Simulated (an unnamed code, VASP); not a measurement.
## Two plane-wave programs on ScAl3N4

```xyz
32
Lattice="6.4856 -0.0088 -0.0046 -3.2504 5.6123 0.0046 -0.0071 0.0041 10.1583" Properties=species:S:1:pos:R:3 pbc="T T T"
Al    1.6523    0.9139    7.6261
Al   -1.6177    4.6613   -0.0294
Al   -0.0411    3.7409    2.4973
Al   -1.6381    4.6650    5.1045
Al   -0.0094    3.7852    7.6696
Al    3.2575    1.8632   -0.0340
Al    4.8430    0.9581    2.4928
Al    3.2442    1.8791    5.0999
Al    4.8205    0.9085    7.6650
Al    1.6093    4.6744    0.0061
Al    3.2828    3.7082    2.4964
Al    3.2321    3.7375    7.6411
Sc   -0.0077    1.8723   -0.1112
Sc    1.6576    0.9108    2.5114
Sc   -0.0473    1.8951    5.0988
Sc    1.6037    4.6776    5.0016
N    -0.0668    1.9064    2.0090
N     1.6880    0.8933    4.6066
N    -0.0138    1.8758    7.2522
N     1.7270    0.8708    9.5525
N    -1.6299    4.5682    1.8655
N    -0.1248    3.8068    4.4004
N    -1.6360    4.6603    7.0437
N    -0.0059    3.8703    9.5571
N     3.3321    1.9204    1.8610
N     4.7440    0.9977    4.3959
N     3.2492    1.8796    7.0391
N     4.7485    0.8629    9.5526
N     1.6272    4.6640    1.9717
N     3.3346    3.6783    4.4318
N     1.6156    4.6708    7.1073
N     3.2258    3.7411    9.5614
```

Alike in both runs: functional PBE; k mesh 4 × 4 × 3; no spin polarisation.

The unnamed code relaxed the structure, and its values are those at the end. VASP's run is a single point on that final structure, the one shown.

|  | VASP | unnamed code |
| --- | --- | --- |
| version | VASP 6.6.1 | unnamed code |
| potentials or method | VASP PAW PBE potentials, release 64 (Al, Sc_sv, N) | scalar-relativistic, plane waves, PAW |
| plane-wave cutoff (eV) | 520 | 420 |
| occupations | gaussian, width 0.01 eV | fixed |
| valence electrons in the cell | 160 | 160 |

|  | VASP | unnamed code | unnamed code less VASP |
| --- | --- | --- | --- |
| gap on the k mesh at the Fermi level (eV) | 3.60 | 3.59 | -0.008 |
| least direct gap on the mesh (eV) | 3.61 | 3.60 | -0.008 |
| pressure (GPa) | 0.1 | 0.0 | -0.08 |
| rms of the force components (eV/Å) | 0.024 | 0.001 | -0.0238 |

The unnamed code's warnings: stress scf threshold loose.

Cost of the runs:

- unnamed code: 63 s of wall time on 8 threads of an Intel Xeon Platinum 8259CL (Skylake/Cascade Lake), started by `dft run input.yaml --threads 8 --pin off --max-ram 20480MiB --backend cpu --events-out ev --progress --plain --runs-dir out`.

Each run was timed once on a host shared with other jobs, which can slow it. The unnamed code's time covers its whole relaxation, of 2 steps. The unnamed code was a development build.
